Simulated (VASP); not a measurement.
# TlBr: single point with PBE

The system is TlBr.

```
Tl Br
1.0
     3.98000    0.00000    0.00000
     0.00000    3.98000    0.00000
     0.00000    0.00000    3.98000
Tl Br
1 1
Direct
  0.00000 0.00000 0.00000
  0.50000 0.50000 0.50000
```

| Quantity | Value |
| --- | --- |
| Program | VASP 6.6.1 |
| Task | single point |
| Functional | PBE |
| Potentials or basis | VASP PAW PBE potentials, release 64 (Tl_d, Br) |
| Cutoff | 500 eV |
| k mesh | 3 × 3 × 3 |
| Occupations | fermi-dirac, width 0.02 eV |
| Spin | no spin polarisation |

| Quantity | Value |
| --- | --- |
| Pressure | 1.1 GPa |
| Band gap on the k mesh | 3.64 eV |

Levels at points of the mesh, in eV from the valence-band top:
```tsv
k point	band 8	band 9	band 10	band 11	band 12	band 13
(0.00, 0.00, 0.00)	-0.71	-0.71	-0.71	7.61	7.61	7.82
```

Run time: 8.2 s on 1 thread of Intel(R) Xeon(R) Platinum 8259CL CPU @ 2.50GHz (Skylake/Cascade Lake), on a shared host, peak memory 0.16 GiB.

Caveat: the k points lie up to 0.53 Å⁻¹ apart; spin-orbit coupling is left out, which moves the levels of the heavy elements; an odd mesh through Γ misses points on the zone boundary, where band edges can lie.
